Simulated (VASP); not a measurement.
RbZnBr3: single point with PBEsol

RbZnBr3:

```
Rb Zn Br
1.0
     3.49619    2.01853    7.49876
    -3.49619    2.01853    7.49876
     0.00000   -4.03706    7.49876
Rb Zn Br
2 2 6
Direct
  0.64708 0.64708 0.64708
  0.35292 0.35292 0.35292
  0.83358 0.83358 0.83358
  0.16642 0.16642 0.16642
  0.04258 0.82288 0.43483
  0.82288 0.43483 0.04258
  0.43483 0.04258 0.82288
  0.95742 0.17712 0.56517
  0.17712 0.56517 0.95742
  0.56517 0.95742 0.17712
```

```json
{
 "Program": "VASP 6.6.1",
 "Task": "single point",
 "Functional": "PBEsol",
 "Potentials or basis": "VASP PAW PBE potentials, release 64 (Rb_sv, Zn, Br)",
 "Cutoff": "500 eV",
 "k mesh": "4 × 4 × 4",
 "Occupations": "fermi-dirac, width 0.03 eV",
 "Spin": "no spin polarisation"
}
```

```json
{
  "Pressure": "0.1 GPa",
  "Largest force": "0.011 eV/Å",
  "Band gap on the k mesh": "3.06 eV (least direct gap 3.11 eV)"
}
```

Forces in eV/Å, atoms in the order of the input:
```
Rb   0.000  0.000 -0.001
Rb   0.000  0.000  0.001
Zn   0.000  0.000  0.001
Zn   0.000  0.000 -0.001
Br   0.004  0.003 -0.010
Br   0.001 -0.006 -0.010
Br  -0.005  0.002 -0.010
Br  -0.004 -0.003  0.010
Br  -0.001  0.006  0.010
Br   0.005 -0.002  0.010
```

Levels at points of the mesh, in eV from the valence-band top:
| k point | band 40 | band 41 | band 42 | band 43 | band 44 | band 45 |
| --- | --- | --- | --- | --- | --- | --- |
| (0.00, 0.00, 0.00) | -0.19 | -0.05 | -0.05 | 3.06 | 4.06 | 5.96 |
| (0.50, 0.00, 0.00) | -0.23 | -0.11 | -0.08 | 4.04 | 4.17 | 5.84 |
| (0.50, 0.50, 0.00) | -0.33 | -0.16 | -0.09 | 4.01 | 4.03 | 6.02 |
| (0.50, 0.50, 0.50) | -0.14 | 0.00 | 0.00 | 3.82 | 3.89 | 5.44 |

Run time: 14 min on 1 thread of Intel Xeon 8259CL, on a shared host, peak memory 0.68 GiB.

Caveat: the PAW data sets were made with another functional, which shifts forces and pressure a little. A k mesh can miss the band edges.
